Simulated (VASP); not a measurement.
The system is Ag.

```
Ag
1.0
     0.00000    1.95869    1.95869
     1.95869    0.00000    1.95869
     1.95869    1.95869    0.00000
Ag
1
Direct
  0.00000 0.00000 0.00000
```

- Program: VASP 6.6.1
- Task: relaxation of cell and atoms
- Functional: PBE
- Potentials or basis: VASP PAW PBE potentials, release 64 (Ag)
- Cutoff: 500 eV
- k mesh: 16 × 16 × 16
- Occupations: fermi-dirac, width 0.08 eV
- Spin: no spin polarisation

At the start: pressure 25.4 GPa; volume 15.03 Å³/atom.

**Question.** How do energy, volume and symmetry change on relaxing?

**Answer.** Over 20 steps the energy falls by 183.7 meV/atom and the volume is 17.84 Å³/atom (+18.7 %); space group Fm-3m (No. 225, to 0.1 Å) before and after.

The path:
| step | energy change (eV) | largest force (eV/Å) | pressure (GPa) | volume (Å³) |
| --- | --- | --- | --- | --- |
| 1 | 0.0000 | 0.0000 | 25.37 | 15.03 |
| 2 | -0.0816 | 0.0000 | -9.25 | 20.82 |
| 3 | -0.1837 | 0.0000 | -0.18 | 17.87 |
| 4 | -0.1837 | 0.0000 | 0.11 | 17.81 |
| 5 | -0.1837 | 0.0000 | 0.13 | 17.81 |
| 6 | -0.1837 | 0.0000 | 0.13 | 17.81 |
| 7 | -0.1837 | 0.0000 | 0.13 | 17.81 |
| 8 | -0.1837 | 0.0000 | 0.13 | 17.81 |
| 9 | -0.1837 | 0.0000 | 0.13 | 17.81 |
| 10 | -0.1837 | 0.0000 | 0.13 | 17.81 |
| 11 | -0.1837 | 0.0000 | 0.13 | 17.81 |
| 12 | -0.1837 | 0.0000 | 0.13 | 17.81 |
| 13 | -0.1837 | 0.0000 | 0.13 | 17.81 |
| 14 | -0.1837 | 0.0000 | 0.12 | 17.81 |
| 15 | -0.1837 | 0.0000 | 0.12 | 17.81 |
| 16 | -0.1837 | 0.0000 | 0.12 | 17.81 |
| 17 | -0.1837 | 0.0000 | 0.11 | 17.81 |
| 18 | -0.1837 | 0.0000 | 0.09 | 17.82 |
| 19 | -0.1837 | 0.0000 | 0.05 | 17.82 |
| 20 | -0.1837 | 0.0000 | -0.02 | 17.84 |

Final structure:
```
CELL_PARAMETERS angstrom
0.00000 2.07387 2.07387
2.07387 0.00000 2.07387
2.07387 2.07387 0.00000
ATOMIC_POSITIONS crystal
Ag 0.00000 0.00000 0.00000
```

Caveat: the volume moved by over 15 % at a fixed basis, so the end points are rough.

The PBE cell relaxation behind this took 2.9 min (wall time) on one MPI rank of Intel Xeon 8481C. The command was `mpirun -np 1 vasp_std > vasp.out`. The host was shared with other jobs.
